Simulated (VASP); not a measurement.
AlAu: single point with r2SCAN

AlAu:

```
CELL_PARAMETERS angstrom
3.22394 0.00000 0.00000
0.00000 3.22394 0.00000
0.00000 0.00000 3.22394
ATOMIC_POSITIONS crystal
Al 0.00000 0.00000 0.00000
Au 0.50000 0.50000 0.50000
```

```json
{
 "Program": "VASP 6.6.1",
 "Task": "single point",
 "Functional": "r2SCAN",
 "Potentials or basis": "VASP PAW PBE potentials, release 64 (Al, Au)",
 "Cutoff": "550 eV",
 "k mesh": "16 × 16 × 16",
 "Occupations": "gaussian, width 0.15 eV",
 "Spin": "no spin polarisation"
}
```

The pressure is -4.9 GPa. The band gap on the k mesh is zero (bands 7 and 8 overlap by 4.36 eV).

Levels at points of the mesh, in eV from the Fermi level:
| k point | band 3 | band 4 | band 5 | band 6 | band 7 | band 8 | band 9 | band 10 | band 11 | band 12 |
| --- | --- | --- | --- | --- | --- | --- | --- | --- | --- | --- |
| (0.00, 0.00, 0.00) | -7.01 | -5.04 | -5.04 | -5.04 | 2.94 | 2.94 | 2.94 | 7.38 | 7.58 | 7.58 |
| (0.50, 0.00, 0.00) | -6.63 | -5.97 | -5.97 | -4.92 | -3.60 | 5.91 | 7.54 | 7.54 | 8.42 | 8.42 |
| (0.50, 0.50, 0.00) | -5.74 | -5.74 | -4.21 | -3.80 | -3.80 | -1.42 | 0.85 | 7.69 | 11.45 | 11.45 |
| (0.50, 0.50, 0.50) | -7.60 | -4.16 | -4.16 | -0.13 | 0.89 | 0.89 | 0.89 | 2.23 | 3.65 | 3.65 |

It took 3.9 min on 1 thread of Intel(R) Xeon(R) Processor (Emerald Rapids), on a shared host, peak memory 0.23 GiB.

Caveat: the cell stands under tension; the PAW data sets were made with another functional, which shifts forces and pressure a little; spin-orbit coupling is left out, which moves the levels of the heavy elements.
